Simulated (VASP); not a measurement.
# WS2 (R3m) in VASP: further runs, part 2 of 3

VASP 6.6.1. Earlier steps stand in the parts before.

### 3 Electric field gradients, PBE (18.10 Å³/atom)

This run uses another cell than the first one, of 18.10 Å³/atom.

The input, INCAR:

```
SYSTEM = WS2
ALGO = Normal ; EDIFF = 1E-8
ENCUT = 520 ; GGA = PE
ISIF = 2 ; ISMEAR = -1
LASPH = .TRUE. ; LCHARG = .FALSE.
LEFG = .TRUE. ; LREAL = .FALSE.
LWAVE = .FALSE. ; NBANDS = 20
NELM = 60 ; PREC = Accurate
SIGMA = 0.08
```

The input, KPOINTS:

```
k-points
0
G
  13 13 13
  0 0 0
```

The input, POSCAR:

```
WS2
1.0
    1.5894576452      0.9176737993      6.2041479445
   -1.5894576452      0.9176737993      6.2041479445
    0.0000000000     -1.8353475986      6.2041479445
W S
1 2
Direct
    0.0000000000      0.0000000000      0.0000000000
    0.7503000000      0.7503000000      0.7503000000
    0.5810000000      0.5810000000      0.5810000000
```

Potentials or basis: VASP PAW PBE potentials, release 64 (W_sv, S).

On the command line:

```bash
$ cat potpaw_PBE.64/W_sv/POTCAR potpaw_PBE.64/S/POTCAR > POTCAR
$ mpirun -np 1 vasp_std > vasp.out
```

OUTCAR:

```text
SYSTEM = WS2
   EDIFF = 1E-8
   ENCUT = 520
   GGA = PE
   ISIF = 2
   ISMEAR = -1
   LASPH = .TRUE.
   LREAL = .FALSE.
   NELM = 60
   PREC = Accurate

 ion  position               nearest neighbor table
   1  0.000  0.000  0.000-   2 2.41   2 2.41   2 2.41   3 2.43   3 2.43   3 2.43
   2  0.750  0.750  0.750-   1 2.41   1 2.41   1 2.41
   3  0.581  0.581  0.581-   1 2.43   1 2.43   1 2.43

  LATTYP: Found a trigonal (rhomboedric) cell.
 ALAT       =     6.4699267790
 COS(alpha) =     0.8792939096

  Lattice vectors:

 A1 = (   1.5894576452,   0.9176737993,   6.2041479445)
 A2 = (  -1.5894576452,   0.9176737993,   6.2041479445)
 A3 = (   0.0000000000,  -1.8353475986,   6.2041479445)

Analysis of symmetry for initial positions (statically):
=====================================================================
 Subroutine PRICEL returns:
 Original cell was already a primitive cell.

 Routine SETGRP: Setting up the symmetry group for a
 trigonal (rhombohedral) supercell.

 Subroutine GETGRP returns: Found  6 space group operations
 (whereof  6 operations were pure point group operations)
 out of a pool of 12 trial point group operations.

The static configuration has the point symmetry C_3v.

Analysis of symmetry for dynamics (positions and initial velocities):
=====================================================================
 Subroutine PRICEL returns:
 Original cell was already a primitive cell.

 Routine SETGRP: Setting up the symmetry group for a
 trigonal (rhombohedral) supercell.

 Subroutine GETGRP returns: Found  6 space group operations
 (whereof  6 operations were pure point group operations)
 out of a pool of 12 trial point group operations.

The dynamic configuration has the point symmetry C_3v.

 Subroutine INISYM returns: Found  6 space group operations
 (whereof  6 operations are pure point group operations),
 and found     1 'primitive' translations

----------------------------------------------------------------------------------------

                                     Primitive cell

  volume of cell :      54.2964

  direct lattice vectors                    reciprocal lattice vectors
     1.589457645  0.917673799  6.204147944     0.314572711  0.181618639  0.053727496
    -1.589457645  0.917673799  6.204147944    -0.314572711  0.181618639  0.053727496
     0.000000000 -1.835347599  6.204147944     0.000000000 -0.363237278  0.053727496

  length of vectors
     6.469926779  6.469926779  6.469926779     0.367189276  0.367189276  0.367189276

  position of ions in fractional coordinates (direct lattice)
[... 75 lines left out ...]
   ISPIN  =      1    spin polarized calculation?
   LNONCOLLINEAR =      F non collinear calculations
   LSORBIT =      F    spin-orbit coupling
   LASPH  =      T    aspherical Exc in radial PAW
   ENCUT  =  520.0 eV  38.22 Ry    6.18 a.u.  12.03 12.03 12.03*2*pi/ulx,y,z
   NELM   =     60;   NELMIN=  2; NELMDL= -5     # of ELM steps
   EDIFF  = 0.1E-07   stopping-criterion for ELM
   LREAL  =      F    real-space projection
   EDIFFG = 0.1E-06   stopping-criterion for IOM
   NSW    =      0    number of steps for IOM
   IBRION =     -1    ionic relax: 0-MD 1-quasi-New 2-CG
   NFREE  =      0    steps in history (QN), initial steepest desc. (CG)
   ISIF   =      2    stress and relaxation
   ISYM   =      2    0-nonsym 1-usesym 2-fastsym
   POTIM  = 0.5000    time-step for ionic-motion
   TEBEG  =    0.0;   TEEND  =   0.0 temperature during run
   PSTRESS=    0.0 pullay stress
   NELECT =      26.0000    total number of electrons
   NUPDOWN=      -1.0000    fix difference up-down
   EMIN   =  10.00;   EMAX   =-10.00  energy-range for DOS
   EFERMI =   0.00;   METHOD = LEGACY
   ISMEAR =    -1;   SIGMA  =   0.08  broadening in eV -4-tet -1-fermi 0-gaus
   EFERMI_NEDOS =   21; number of points for ismear=-14 and -15
   IALGO  =     38    algorithm
   IMIX   =      4    mixing-type and parameters
     AMIX     =   0.40;   BMIX     =  1.00
     AMIX_MAG =   1.60;   BMIX_MAG =  1.00
  volume/ion in A,a.u.               =      18.10       122.14
  Fermi-wavevector in a.u.,A,eV,Ry     =   1.280783  2.420330 22.319083  1.640406
  Thomas-Fermi vector in A             =   2.413191
   LORBIT       =      0    0 simple, 1 ext, 2 COOP (PROOUT), +10 PAW based schemes
   GGA     = PE    functional components
   LHFCALC =     F    Hartree Fock is set to
   AEXX    =    0.0000 exact exchange contribution
   IVDW    =     0    specifies the selected vdW correction
   LEPSILON=     F    determine dielectric tensor
   LRPA    =     F    only Hartree local field effects (RPA)
 non-spin polarized calculation
  energy-cutoff  :      520.00
  volume of cell :       54.30
 maximum number of plane-waves:      1480
   NGX = 23   NGY = 23   NGZ = 23

 number of electron      26.0000002 magnetization

 Free energy of the ion-electron system (eV)
  ---------------------------------------------------
  ext. energy  EPLUGINS =         0.00000000
  ---------------------------------------------------
  free energy    TOTEN  =       -23.62621767 eV

  energy without entropy =      -23.62619363  energy(sigma->0) =      -23.62620565

 E-fermi :   7.6820     XC(G=0): -10.8451

 val. band max:        7.2227984114   @ k =   0.4615   0.4615   0.4615
 cond. band min:       8.3113142443   @ k =  -0.1538   0.1538   0.0000
 fundamental gap:      1.0885158329
 Fermi energy:         7.6820262202

 k-point     1 :       0.0000    0.0000    0.0000
  band No.  band energies     occupation
      1     -67.4229      2.00000
      2     -31.6594      2.00000
      3     -31.5037      2.00000
      4     -31.5037      2.00000
      5      -8.2650      2.00000
      6      -6.3526      2.00000
[... 541 lines left out ...]
     19      14.9877      0.00000
     20      15.5553      0.00000

 [... further k-points ...]
[... 5 lines left out ...]
  --------------------------------------------------------------------------------------
  -------------------------------------------------------------------------------------
  Total        0.3818447      0.3818447      0.4599575      0.0000000      0.0000000      0.0000000
  in kB       11.2674765     11.2674765     13.5724308      0.0000000      0.0000000      0.0000000
  external PRESSURE =      12.0357946 kB  Pullay stress =       0.0000000 kB

 VOLUME and BASIS-vectors are now :
 -----------------------------------------------------------------------------
  energy-cutoff  :      520.00
  volume of cell :       54.30
      direct lattice vectors                 reciprocal lattice vectors
     1.589457645  0.917673799  6.204147944     0.314572711  0.181618639  0.053727496
    -1.589457645  0.917673799  6.204147944    -0.314572711  0.181618639  0.053727496
     0.000000000 -1.835347599  6.204147944     0.000000000 -0.363237278  0.053727496

 POSITION                                       TOTAL-FORCE (eV/Angst)
 -----------------------------------------------------------------------------------
      0.00000      0.00000      0.00000         0.000000     -0.000000     -0.582970
      0.00000      0.00000     13.96492         0.000000     -0.000000      0.153609
      0.00000      0.00000     10.81383         0.000000      0.000000      0.429361
 -----------------------------------------------------------------------------------
    total drift:                                0.000000      0.000000      0.000016

  FREE ENERGIE OF THE ION-ELECTRON SYSTEM (eV)
  ---------------------------------------------------
  free  energy   TOTEN  =       -23.6262176668 eV

  energy  without entropy=      -23.6261936277  energy(sigma->0) =      -23.62620565

 Electric field gradients (V/A^2)
---------------------------------------------------------------------
 ion       V_xx      V_yy      V_zz      V_xy      V_xz      V_yz
---------------------------------------------------------------------
   1      74.701    74.701  -149.403     0.000    -0.000    -0.000
   2      23.565    23.565   -47.130     0.000    -0.000    -0.000
   3      19.753    19.753   -39.507    -0.000     0.000     0.000
---------------------------------------------------------------------

 Electric field gradients after diagonalization (V/A^2)
 (convention: |V_zz| > |V_xx| > |V_yy|)
----------------------------------------------------------------------
 ion       V_xx      V_yy      V_zz     asymmetry (V_yy - V_xx)/ V_zz
----------------------------------------------------------------------
   1      74.701    74.701  -149.403       0.000
   2      23.565    23.565   -47.130       0.000
   3      19.753    19.753   -39.507       0.000
----------------------------------------------------------------------

           NMR quadrupolar parameters

 Cq : quadrupolar parameter    Cq=e*Q*V_zz/h
 eta: asymmetry parameters     (V_yy - V_xx)/ V_zz
 Q  : nuclear electric quadrupole moment in mb (millibarn)
----------------------------------------------------------------------
 ion       Cq(MHz)       eta       Q (mb)
----------------------------------------------------------------------
   1      -0.361       0.000       1.000
   2      -0.114       0.000       1.000
   3      -0.096       0.000       1.000
----------------------------------------------------------------------
```

stdout:

```text
POSCAR found type information on POSCAR W S
 POSCAR found :  2 types and       3 ions
 scaLAPACK will be used
 LDA part: xc-table for (Slater+PW92), standard interpolation
 POSCAR, INCAR and KPOINTS ok, starting setup
 FFT: planning ... GRIDC
 FFT: planning ... GRID_SOFT
 FFT: planning ... GRID
 WAVECAR not read
 entering main loop
ion   1

ion   2

ion   3
```

Wall time 7.6 min (1 thread of AMD EPYC 9R45 (Zen 5), shared host); peak memory 0.45 GiB.

What came out:

| Item | Value |
| --- | --- |
| Free energy | -23.6262 eV |
| Pressure | 1.2 GPa |
| Largest force | 0.583 eV/Å |
| Band gap on the k mesh | 1.09 eV (least direct gap 2.06 eV) |
| Largest electric field gradient by atom | W -149.4; S -47.1, -39.5 V/Å² |

Forces on the atoms (eV/Å):
```
W    0.000  0.000 -0.583
S    0.000  0.000  0.154
S    0.000  0.000  0.429
```

Stress tensor (GPa, compression positive):
```
1.13 0.00 0.00
0.00 1.13 0.00
0.00 0.00 1.36
```

Levels at points of the mesh, in eV from the valence-band top:
```csv
k point,band 11,band 12,band 13,band 14,band 15,band 16
"(0.00, 0.00, 0.00)",-2.22,-1.55,-1.12,2.18,2.18,2.49
```

Electric field gradients, principal values (V/Å²):
```
atom   least  middle  greatest (by size)
 1 W  74.701  74.701            -149.403
 2 S  23.565  23.565             -47.130
 3 S  19.753  19.753             -39.507
```

Caveat: without QUAD_EFG the Cq values of the log hold for a quadrupole moment of 1 mb, not for the nuclei; spin-orbit coupling is left out, which moves the levels of the heavy elements. A k mesh can miss the band edges.

### 4 Electric field gradients, PBE (18.81 Å³/atom)

This run uses another cell than the first one, of 18.81 Å³/atom.

The input, INCAR:

```
SYSTEM = WS2
  ALGO = Normal
  EDIFF = 1E-8
  ENCUT = 520
  GGA = PE
  ISIF = 2
  ISMEAR = -1
  LASPH = .True.
  LCHARG = .False.
  LEFG = .True.
  LREAL = .False.
  LWAVE = .False.
  NBANDS = 20
  NELM = 60
  PREC = Accurate
  SIGMA = 0.08
```

The input, KPOINTS:

```
k-points
0
Gamma
  13 13 13
  0 0 0
```

The input, POSCAR:

```
WS2
1.0
    1.6099690384      0.9295160577      6.2842102968
   -1.6099690384      0.9295160577      6.2842102968
    0.0000000000     -1.8590321154      6.2842102968
W S
1 2
Direct
    0.0000000000      0.0000000000      0.0000000000
    0.7503000000      0.7503000000      0.7503000000
    0.5810000000      0.5810000000      0.5810000000
```

Potentials or basis: VASP PAW PBE potentials, release 64 (W_sv, S).

On the command line:

```bash
$ cat potpaw_PBE.64/W_sv/POTCAR potpaw_PBE.64/S/POTCAR > POTCAR
$ mpirun -np 1 vasp_std > vasp.out
```

OUTCAR:

```text
SYSTEM = WS2
   EDIFF = 1E-8
   ENCUT = 520
   GGA = PE
   ISIF = 2
   ISMEAR = -1
   LASPH = .True.
   LREAL = .False.
   NELM = 60
   PREC = Accurate

 ion  position               nearest neighbor table
   1  0.000  0.000  0.000-   2 2.44   2 2.44   2 2.44   3 2.46   3 2.46   3 2.46
   2  0.750  0.750  0.750-   1 2.44   1 2.44   1 2.44
   3  0.581  0.581  0.581-   1 2.46   1 2.46   1 2.46

  LATTYP: Found a trigonal (rhomboedric) cell.
 ALAT       =     6.5534189139
 COS(alpha) =     0.8792939096

  Lattice vectors:

 A1 = (   1.6099690384,   0.9295160577,   6.2842102968)
 A2 = (  -1.6099690384,   0.9295160577,   6.2842102968)
 A3 = (   0.0000000000,  -1.8590321154,   6.2842102968)

Analysis of symmetry for initial positions (statically):
=====================================================================
 Subroutine PRICEL returns:
 Original cell was already a primitive cell.

 Routine SETGRP: Setting up the symmetry group for a
 trigonal (rhombohedral) supercell.

 Subroutine GETGRP returns: Found  6 space group operations
 (whereof  6 operations were pure point group operations)
 out of a pool of 12 trial point group operations.

The static configuration has the point symmetry C_3v.

Analysis of symmetry for dynamics (positions and initial velocities):
=====================================================================
 Subroutine PRICEL returns:
 Original cell was already a primitive cell.

[... 156 lines left out ...]

 E-fermi :   7.1848     XC(G=0): -10.6562

 val. band max:        6.7164483869   @ k =   0.4615   0.4615   0.4615
 cond. band min:       7.8220623256   @ k =  -0.1538   0.1538   0.0000
 fundamental gap:      1.1056139386
 Fermi energy:         7.1848215783

 k-point     1 :       0.0000    0.0000    0.0000
  band No.  band energies     occupation
      1     -67.9593      2.00000
      2     -32.1531      2.00000
      3     -32.0302      2.00000
      4     -32.0302      2.00000
      5      -8.4561      2.00000
      6      -6.6856      2.00000
[... 541 lines left out ...]
     19      14.4000      0.00000
     20      14.9886      0.00000

 [... further k-points ...]
[... 5 lines left out ...]
  --------------------------------------------------------------------------------------
  -------------------------------------------------------------------------------------
  Total       -1.5557221     -1.5557221     -1.6578470      0.0000000      0.0000000     -0.0000000
  in kB      -44.1739474    -44.1739474    -47.0737329      0.0000000      0.0000000     -0.0000000
  external PRESSURE =     -45.1405425 kB  Pullay stress =       0.0000000 kB

 VOLUME and BASIS-vectors are now :
 -----------------------------------------------------------------------------
  energy-cutoff  :      520.00
  volume of cell :       56.43
      direct lattice vectors                 reciprocal lattice vectors
     1.609969038  0.929516058  6.284210297     0.310564979  0.179304774  0.053042995
    -1.609969038  0.929516058  6.284210297    -0.310564979  0.179304774  0.053042995
     0.000000000 -1.859032115  6.284210297     0.000000000 -0.358609548  0.053042995

 POSITION                                       TOTAL-FORCE (eV/Angst)
 -----------------------------------------------------------------------------------
      0.00000      0.00000      0.00000         0.000000      0.000000     -0.532077
      0.00000      0.00000     14.14513         0.000000      0.000000     -0.486870
      0.00000      0.00000     10.95338         0.000000      0.000000      1.018947
 -----------------------------------------------------------------------------------
    total drift:                                0.000000      0.000000      0.000106

  FREE ENERGIE OF THE ION-ELECTRON SYSTEM (eV)
  ---------------------------------------------------
  free  energy   TOTEN  =       -23.6038066208 eV

  energy  without entropy=      -23.6037822632  energy(sigma->0) =      -23.60379444

 Electric field gradients (V/A^2)
---------------------------------------------------------------------
 ion       V_xx      V_yy      V_zz      V_xy      V_xz      V_yz
---------------------------------------------------------------------
   1      70.865    70.865  -141.730    -0.000    -0.000     0.000
   2      22.058    22.058   -44.117    -0.000     0.000    -0.000
   3      18.301    18.301   -36.603     0.000     0.000     0.000
---------------------------------------------------------------------

 Electric field gradients after diagonalization (V/A^2)
 (convention: |V_zz| > |V_xx| > |V_yy|)
----------------------------------------------------------------------
 ion       V_xx      V_yy      V_zz     asymmetry (V_yy - V_xx)/ V_zz
----------------------------------------------------------------------
   1      70.865    70.865  -141.730       0.000
   2      22.058    22.058   -44.117       0.000
   3      18.301    18.301   -36.603       0.000
----------------------------------------------------------------------

           NMR quadrupolar parameters

 Cq : quadrupolar parameter    Cq=e*Q*V_zz/h
 eta: asymmetry parameters     (V_yy - V_xx)/ V_zz
 Q  : nuclear electric quadrupole moment in mb (millibarn)
----------------------------------------------------------------------
 ion       Cq(MHz)       eta       Q (mb)
----------------------------------------------------------------------
   1      -0.343       0.000       1.000
   2      -0.107       0.000       1.000
   3      -0.089       0.000       1.000
----------------------------------------------------------------------
```

Wall time 9.6 min (1 thread of AMD EPYC 9R45 (Zen 5), shared host); peak memory 0.47 GiB.

Results:

```yaml
Free_energy: -23.6038 eV
Pressure: -4.5 GPa
Largest_force: 1.019 eV/Å
Band_gap_on_the_k_mesh: 1.11 eV (least direct gap 1.95 eV)
Largest_electric_field_gradient_by_atom: W -141.7; S -44.1, -36.6 V/Å²
```

Forces in eV/Å, atoms in the order of the input:
```
W    0.000  0.000 -0.532
S    0.000  0.000 -0.487
S    0.000  0.000  1.019
```

Levels at points of the mesh, in eV from the valence-band top:
| k point | band 10 | band 11 | band 12 | band 13 | band 14 | band 15 | band 16 | band 17 |
| --- | --- | --- | --- | --- | --- | --- | --- | --- |
| (0.00, 0.00, 0.00) | -2.12 | -2.12 | -1.50 | -1.00 | 2.13 | 2.13 | 2.39 | 2.39 |

Electric field gradients, principal values (V/Å²):
```tsv
atom	least	middle	greatest (by size)
1 W	70.865	70.865	-141.730
2 S	22.058	22.058	-44.117
3 S	18.301	18.301	-36.603
```

Caveat: the cell stands under tension; without QUAD_EFG the Cq values of the log hold for a quadrupole moment of 1 mb, not for the nuclei; spin-orbit coupling is left out, which moves the levels of the heavy elements; forces of over 1 eV/Å act on the atoms, so gaps and moduli don't describe the material at rest. A k mesh can miss the band edges.

[end of part 2 of 3]
